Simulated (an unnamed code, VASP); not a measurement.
One calculation of Mg5CdS6, two programs

```
Mg Cd S
1.0
     3.89467    0.00000    0.00000
     0.00000    3.89467    0.00000
     0.00000    0.00000   16.52368
Mg Cd S
5 1 6
Cartesian
  0.0000 0.0000 11.0158
  1.9473 1.9473 8.2618
  0.0000 0.0000 5.5079
  1.9473 1.9473 2.7539
  1.9473 1.9473 13.7697
  0.0000 0.0000 0.0000
  0.0000 0.0000 8.2618
  1.9473 1.9473 5.5079
  0.0000 0.0000 2.7539
  1.9473 1.9473 0.0000
  0.0000 0.0000 13.7697
  1.9473 1.9473 11.0158
```

Alike in both runs: task relaxation of cell and atoms; functional PBE; k mesh 4 × 4 × 1; occupations gaussian, width 0.1 eV; no spin polarisation.

```csv
,VASP,unnamed code
version,VASP 6.6.1,unnamed code
potentials or method,"VASP PAW PBE potentials, release 64 (Mg, Cd, S)","scalar-relativistic, plane waves, PAW"
plane-wave cutoff (eV),600,420
valence electrons in the cell,58,106
```

VASP gave:

| Item | Value |
| --- | --- |
| gap on the k mesh at the Fermi level, each at its own relaxed structure (eV) | 1.20 |
| relaxed volume (Å³/atom) | 18.46 |
| relaxed length of the cell vector where the two differ most in proportion (Å) | 15.801 |

Task: Which values does the unnamed code return?

Result: gap on the k mesh at the Fermi level, each at its own relaxed structure (eV): 1.20; relaxed volume (Å³/atom): 18.47; relaxed length of the cell vector where the two differ most in proportion (Å): 15.810.

VASP's potentials hold 58 valence electrons a cell and the unnamed code's 106, so a difference there can come from the potentials and not from the codes.

Time and hardware:

|  | VASP | unnamed code |
| --- | --- | --- |
| wall time | not given | 37 s |
| run on | 1 core | 1 thread |
| processor | Intel Xeon Platinum 8488C (Sapphire Rapids) | Intel Xeon Platinum 8488C (Sapphire Rapids) |
| launch command | `mpirun -np 1 vasp_std > vasp.out` | `dft run input.yaml --threads 1 --pin off --max-ram 2560MiB --backend cpu --events-out ev --progress --plain --runs-dir out` |

Each time is that of a single run on a host shared with other jobs, which can slow it. The unnamed code's time covers its whole relaxation, of 5 steps. The unnamed code was a development build.
